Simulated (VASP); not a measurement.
A run of VASP 6.6.1 is set up as follows.

The input INCAR:

```
SYSTEM = Cs
PREC = Accurate
ENCUT = 500
EDIFF = 1E-6
ISMEAR = 0
SIGMA = 0.1
LREAL = .False.
LASPH = .True.
NELM = 120
ALGO = Normal
ISIF = 2
LWAVE = .False.
LCHARG = .False.
GGA = PE
NBANDS = 36
GGA_COMPAT = .False.
```

Contents of KPOINTS:

```
Automatic mesh
0
Gamma
  9 9 2
  0 0 0
```

POSCAR

```
Cs
1.0
    5.4761060481      0.0000000000      0.0000000000
   -2.7380530240      4.7424469515      0.0000000000
    0.0000000000      0.0000000000     27.0225693469
Cs
6
Direct
    0.0000000000      0.0000000000      0.0000000000
    0.3333333333      0.6666666667      0.1666666667
    0.6666666667      0.3333333333      0.3333333333
    0.0000000000      0.0000000000      0.5000000000
    0.6666666667      0.3333333333      0.6666666667
    0.3333333333      0.6666666667      0.8333333333
```

Potentials or basis: VASP PAW PBE potentials, release 64 (Cs_sv).

Run with:

```bash
$ cat potpaw_PBE.64/Cs_sv/POTCAR > POTCAR
$ mpirun -np 1 vasp_std > vasp.out
```

Q: Estimate the pressure.

A: 0.0 GPa.

Q: What does it give for the band gap on the k mesh?

A: Zero (bands 27 and 28 overlap by 1.71 eV).

Caveat: spin-orbit coupling is left out, which moves the levels of the heavy elements.

Timing: the PBE single point behind this (6 atoms in its input) took 6 min of wall time on one MPI rank of Intel Xeon Platinum 8259CL (Skylake/Cascade Lake). The host was shared with other jobs.
